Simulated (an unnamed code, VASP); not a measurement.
Al2Cu in VASP and in the unnamed code

```
CELL_PARAMETERS angstrom
4.12116 0.00000 0.00000
0.00000 4.12116 0.00000
0.00000 0.00000 3.11550
ATOMIC_POSITIONS crystal
Al 0.50000 0.00000 0.50000
Al 0.00000 0.50000 0.50000
Cu 0.00000 0.00000 0.00000
```

Alike in both runs: task single point; functional PBE; k mesh 10 × 10 × 14; occupations gaussian, width 0.15 eV; no spin polarisation.

```csv
,VASP,unnamed code
version,VASP 6.6.1,unnamed code
potentials or method,"VASP PAW PBE potentials, release 64 (Al, Cu)","scalar-relativistic, plane waves, PAW"
plane-wave cutoff (eV),520,520
valence electrons in the cell,17,25
```

|  | VASP | unnamed code | unnamed code less VASP |
| --- | --- | --- | --- |
| gap on the k mesh at the Fermi level (eV) | none | none | - |
| pressure (GPa) | -5.2 | -5.3 | -0.10 |
| traceless stress, the component that is largest in VASP (GPa) | -3.15 | -3.19 | -0.041 |

A gap of «none» marks a metal or a gap that the smearing closes. With one functional, cell and mesh, what is left measures potentials, basis and numerics. VASP's potentials hold 17 valence electrons a cell and the unnamed code's 25, so a difference there can come from the potentials and not from the codes.

Time and hardware:

- unnamed code: 12 s of wall time on 2 threads of an Arm Neoverse N1, started by `dft run input.yaml --threads 2 --pin off --max-ram 4096MiB --backend cpu --events-out ev --progress --plain --runs-dir out`.

Each time is that of a single run on a shared host, so it is rough. A time includes anything else that the run computed. The unnamed code was a development build.
